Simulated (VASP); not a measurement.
Set up this calculation in VASP 6.6.1, as the native input.

```
Task                   : single point
Functional             : PBE
Potentials or basis    : VASP PAW PBE potentials, release 64 (B)
Cutoff                 : 520 eV
k mesh                 : 10 × 6 × 1
Occupations            : gaussian, width 0.1 eV
Spin                   : no spin polarisation
Dipole correction      : no
Further INCAR settings : ALGO = Normal; EDIFF = 1e-06; NBANDS = 30
```

The structure of B lies in POSCAR:

```
B
1.0
    1.6259221315      0.0001545534      0.0124556403
   -0.0005043606      2.8801922313      0.0209940255
   -0.2554273032     -0.1176255425     23.2882796819
B
12
Direct
    0.8466019162      0.9700197151      0.9384466917
    0.3449703463      0.4707808855      0.9023868400
    0.3773423931      0.6092688686      0.2720958157
    0.8756503337      0.1107949890      0.2361091401
    0.5301834821      0.8041053379      0.5693256537
    0.0318331430      0.3032912371      0.6053443126
    0.8810439707      0.6937463065      0.3949516461
    0.3827060293      0.1924556095      0.4308867685
    0.0240658574     -0.1070662609      0.7642693798
    0.5224160992      0.3932394933      0.7281075598
   -0.1575713590      0.5292143432      0.0970596447
    0.3407577880      0.0301494754      0.0610165471
```

These files were run (other wordings do the same):

INCAR

```
SYSTEM = B
ALGO = Normal ; EDIFF = 1E-6
ENCUT = 520 ; GGA = PE
ISIF = 2 ; ISMEAR = 0
LASPH = .TRUE. ; LCHARG = .FALSE.
LREAL = .FALSE. ; LWAVE = .FALSE.
NBANDS = 30 ; NELM = 100
PREC = Accurate ; SIGMA = 0.1
```

KPOINTS

```
k-points
0
G
  10 6 1
  0 0 0
```

Potentials or basis: VASP PAW PBE potentials, release 64 (B).

Run with:

```console
$ cat potpaw_PBE.64/B/POTCAR > POTCAR
$ mpirun -np 1 vasp_std > vasp.out
```

Results of the run:

```
Pressure               : -0.1 GPa
Largest force          : 0.027 eV/Å
Band gap on the k mesh : zero (bands 18 and 19 overlap by 9.58 eV)
```

Caveat: the k points lie up to 0.39 Å⁻¹ apart, too coarse for converged energies and pressures of a metal.

Wall time 2.7 min on 1 thread of Intel Xeon 8259CL (shared host), peak memory 0.21 GiB.
